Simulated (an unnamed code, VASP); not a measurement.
## Ge: VASP beside the unnamed code

```xyz
8
Lattice="5.1241 2.9584 2.1684 -5.1241 2.9584 2.1684 0.0000 -5.9168 2.1684" Properties=species:S:1:pos:R:3 pbc="T T T"
Ge    0.0000    0.0000    4.6580
Ge    0.0000    0.0000    1.8472
Ge   -3.5685   -0.9179    2.7899
Ge    2.5792   -2.6315    2.7899
Ge    0.9893    3.5494    2.7899
Ge    3.5685    0.9179    3.7153
Ge   -2.5792    2.6315    3.7153
Ge   -0.9893   -3.5494    3.7153
```

Alike in both runs: task single point; functional LDA; k mesh 9 × 9 × 9; occupations gaussian, width 0.15 eV; no spin polarisation.

|  | VASP | unnamed code |
| --- | --- | --- |
| version | VASP 6.6.1 | unnamed code |
| potentials or method | VASP PAW LDA potentials, release 64 (Ge_d) | scalar-relativistic, plane waves, PAW |
| plane-wave cutoff (eV) | 520 | 420 |
| valence electrons in the cell | 112 | 112 |

```tsv
	VASP	unnamed code	unnamed code less VASP
gap on the k mesh at the Fermi level (eV)	none	none	-
pressure (GPa)	-9.5	-9.5	+0.05
traceless stress, the component that is largest in VASP (GPa)	-2.89	-2.86	+0.029
rms of the force components (eV/Å)	0.267	0.267	+0.0003
```

The unnamed code warns that its potentials were made for another functional, while VASP's fit it. LDA's correlation is that of Perdew and Zunger in VASP and of Perdew and Wang (1992) in the unnamed code. Atom by atom the forces differ by 0.002 eV/Å (rms over components). A gap of «none» marks a metal or a gap that the smearing closes.

Run times:

|  | VASP | unnamed code |
| --- | --- | --- |
| wall time | not given | 8.2 s |
| run on | 4 cores (one MPI rank each) | 4 threads |
| processor | virtual AMD Turin | AMD EPYC 9R45 (Zen 5) |
| launch command | `mpirun -np 4 vasp_std > vasp.out` | `dft run input.yaml --threads 4 --pin off --max-ram 8192MiB --backend cpu --events-out ev --progress --plain --runs-dir out` |

Each run was timed once on a shared host, so it is rough. A run may also have computed things that aren't shown. The unnamed code was a development build.
